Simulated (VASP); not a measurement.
Set up this calculation in VASP 6.6.1, as the native input.

```
Task                   : single point
Functional             : PBE
Potentials or basis    : VASP PAW PBE potentials, release 64 (Te, P)
Cutoff                 : 500 eV
k mesh                 : 4 × 4 × 4
Occupations            : gaussian, width 0.1 eV
Spin                   : no spin polarisation
Dipole correction      : no
Further INCAR settings : ALGO = Normal; EDIFF = 1e-06; NBANDS = 26
```

The structure of Te2P lies in POSCAR:

```
Te2P
1.0
    6.3875228382      0.0000000000      0.0000000000
    0.0000000000      6.4192346214      0.0000000000
    0.0000000000      0.0000000000      4.0182265884
Te P
4 2
Direct
    0.2221405694      0.3801297661      0.0000000000
    0.7778594306      0.6198702339      0.0000000000
    0.7221405694      0.1198702339      0.5000000000
    0.2778594306      0.8801297661      0.5000000000
    0.0000000000      0.0000000000      0.0000000000
    0.5000000000      0.5000000000      0.5000000000
```

The input as run:

INCAR

```
ALGO = Normal
EDIFF = 1E-6
ENCUT = 500
GGA = PE
GGA_COMPAT = F
ISIF = 2
ISMEAR = 0
LASPH = T
LCHARG = F
LREAL = F
LWAVE = F
NBANDS = 26
NELM = 120
PREC = Accurate
SIGMA = 0.1
```

KPOINTS

```
k-points
0
Gamma
  4 4 4
```

Potentials or basis: VASP PAW PBE potentials, release 64 (Te, P).

The run is started by

```sh
$ cat potpaw_PBE.64/Te/POTCAR potpaw_PBE.64/P/POTCAR > POTCAR
$ mpirun -np 1 vasp_std > vasp.out
```

Results of the run:

| Quantity | Value |
| --- | --- |
| Pressure | 0.1 GPa |
| Largest force | 0.038 eV/Å |
| Band gap on the k mesh | zero (bands 17 and 18 overlap by 1.51 eV) |

Caveat: the k points lie up to 0.39 Å⁻¹ apart, too coarse for converged energies and pressures of a metal; spin-orbit coupling is left out, which moves the levels of the heavy elements.

It took 110 s on 1 thread of Intel(R) Xeon(R) Processor (Emerald Rapids) (shared host), peak memory 0.29 GiB.
